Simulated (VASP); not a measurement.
Wanted: the native input for a VASP 6.6.1 run.

- Task: relaxation of cell and atoms
- Functional: PBE
- Potentials or basis: VASP PAW PBE potentials, release 64 (Mg, O)
- Cutoff: 600 eV
- k mesh: 8 × 8 × 8
- Occupations: gaussian, width 0.02 eV
- Spin: no spin polarisation
- Target pressure: 130 GPa
- Dipole correction: no
- Further INCAR settings: ALGO = Normal; EDIFF = 1e-07; IBRION = 2; EDIFFG = -0.002; NSW = 100; ISIF = 3

The structure of MgO2 lies in POSCAR:

```
MgO2
1.0
   -1.9702190627      1.9702190627      2.3122546093
    1.9702190627     -1.9702190627      2.3122546093
    1.9702190627      1.9702190627     -2.3122546093
Mg O
2 4
Direct
    0.2500000000      0.2500000000      0.0000000000
    0.7500000000      0.7500000000      0.0000000000
    0.1243860066      0.6243860066      0.7487720131
    0.6243860066      0.8756139934      0.5000000000
    0.8756139934      0.3756139934      0.2512279869
    0.3756139934      0.1243860066      0.5000000000
```

These files were run (other wordings do the same):

INCAR

```
  PREC = Accurate
  ENCUT = 600
  EDIFF = 1E-7
  ISMEAR = 0
  SIGMA = 0.02
  LREAL = F
  LASPH = T
  NELM = 120
  ALGO = Normal
  ISIF = 3
  LWAVE = F
  LCHARG = F
  GGA = PE
  IBRION = 2
  NSW = 100
  EDIFFG = -0.002
  PSTRESS = 1300.0
  GGA_COMPAT = F
  NELMIN = 4
```

KPOINTS

```
regular mesh
0
Gamma
  8 8 8
```

Potentials or basis: VASP PAW PBE potentials, release 64 (Mg, O).

Launch:

```bash
$ cat potpaw_PBE.64/Mg/POTCAR potpaw_PBE.64/O/POTCAR > POTCAR
$ mpirun -np 1 vasp_std > vasp.out
```

Results of the run:

The relaxed volume is 5.99 Å³/atom. The relaxed cell is a = 3.621 Å, b = 3.621 Å, c = 3.621 Å, α = 114.07°, β = 114.07°, γ = 100.61° and the space group after relaxing (to 0.1 Å) is I4/mcm (No. 140). The energy change on relaxing (the run minimises the enthalpy) is -2.3 meV/atom, the ionic steps are 10 and the pressure after relaxing is 130.0 GPa. The band gap on the k mesh is 3.92 eV (least direct gap 4.95 eV).

Caveat: the cell is relaxed towards a set pressure, so the run minimises the enthalpy, not the energy.

It took 3.6 min on 1 thread of AMD EPYC (Zen 3), with other jobs on the host, peak memory 0.17 GiB.
